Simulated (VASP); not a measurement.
Wanted: the native input for a VASP 6.6.1 run.

```yaml
Task: single point
Functional: BLYP
Potentials_or_basis: VASP PAW PBE potentials, release 64 (Zr_sv, O)
Cutoff: 600 eV
k_mesh: 5 × 5 × 5
Occupations: fermi-dirac, width 0.05 eV
Spin: no spin polarisation
Dipole_correction: no
Further_INCAR_settings: ALGO = Normal; EDIFF = 1e-06; NBANDS = 60
```

The structure of ZrO2 lies in POSCAR:

```
ZrO2
1.0
    5.4018696090      0.0000000000      0.0000000000
    0.0000000000      5.1441120430      0.0000000000
    0.0000000000      0.0000000000      5.1825189644
Zr O
4 8
Direct
    0.5301917817      0.7361525573      0.2460025152
    0.4698082183      0.2638474427      0.7460025152
    0.0301917817      0.2638474427      0.2460025152
    0.9698082183      0.7361525573      0.7460025152
    0.7174680345      0.4705259019      0.4974368950
    0.2825319655      0.5294740981     -0.0025631050
    0.2174680345      0.5294740981      0.4974368950
    0.7825319655      0.4705259019     -0.0025631050
    0.8611937321      0.9415548984      0.4005605898
    0.1388062679      0.0584451016      0.9005605898
    0.3611937321      0.0584451016      0.4005605898
    0.6388062679      0.9415548984      0.9005605898
```

One way to write it, as run:

INCAR

```
SYSTEM = ZrO2
PREC = Accurate
ENCUT = 600
EDIFF = 1E-6
ISMEAR = -1
SIGMA = 0.05
LREAL = .False.
LASPH = .True.
NELM = 120
ALGO = Normal
ISIF = 2
LWAVE = .False.
LCHARG = .False.
GGA = B5
ALDAX = 1.0
AGGAX = 1.0
AGGAC = 1.0
ALDAC = 0.0
NBANDS = 60
GGA_COMPAT = .False.
```

KPOINTS

```
Automatic mesh
0
Gamma
  5 5 5
  0 0 0
```

Potentials or basis: VASP PAW PBE potentials, release 64 (Zr_sv, O).

Launch:

```bash
$ cat potpaw_PBE.64/Zr_sv/POTCAR potpaw_PBE.64/O/POTCAR > POTCAR
$ mpirun -np 1 vasp_std > vasp.out
```

Results of the run:

* Pressure: 0.5 GPa
* Largest force: 0.021 eV/Å
* Band gap on the k mesh: 3.87 eV (least direct gap 4.04 eV)

Caveat: the PAW data sets were made with another functional, which shifts forces and pressure a little; an odd mesh through Γ misses points on the zone boundary, where band edges can lie.

Wall time 9.6 min on 1 thread of AMD EPYC 7R13, on a shared host, peak memory 0.36 GiB.
